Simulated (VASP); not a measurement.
Here is a VASP 6.6.1 calculation.

Contents of INCAR:

```
  PREC = Accurate
  ENCUT = 600
  EDIFF = 1E-6
  ISMEAR = 0
  SIGMA = 0.02
  LREAL = False
  LASPH = True
  NELM = 120
  ALGO = Normal
  ISIF = 2
  LWAVE = False
  LCHARG = False
  GGA = PS
  NBANDS = 25
  GGA_COMPAT = False
```

KPOINTS

```
Automatic mesh
0
Gamma
  6 6 8
```

POSCAR

```
SiO2
1.0
    4.1944893833      0.0000000000      0.0000000000
    0.0000000000      4.1944893833      0.0000000000
    0.0000000000      0.0000000000      2.6782314219
Si O
2 4
Direct
    0.0000000000      0.0000000000      0.0000000000
    0.5000000000      0.5000000000      0.5000000000
    0.3060530492      0.3060530492      0.0000000000
    0.6939469508      0.6939469508      0.0000000000
    0.1939469508      0.8060530492      0.5000000000
    0.8060530492      0.1939469508      0.5000000000
```

Potentials or basis: VASP PAW PBE potentials, release 64 (Si, O).

Launch:

```console
$ cat potpaw_PBE.64/Si/POTCAR potpaw_PBE.64/O/POTCAR > POTCAR
$ mpirun -np 1 vasp_std > vasp.out
```

Problem. Predict the band gap on the k mesh.

Solution. 5.36 eV.

Problem. Predict the largest force.

Solution. 0.034 eV/Å.

Problem. Estimate the pressure.

Solution. 0.4 GPa.

Stress tensor (GPa, compression positive):
```
0.07 0.00 0.00
0.00 0.07 0.00
0.00 0.00 0.97
```

Caveat: the PAW data sets were made with another functional, which shifts forces and pressure a little. A k mesh can miss the band edges.

Timing: the PBEsol single point behind this (6 atoms in its input) took 45 s (wall time) on one MPI rank of Intel Xeon (Emerald Rapids). The host was shared with other jobs, which can slow a run.
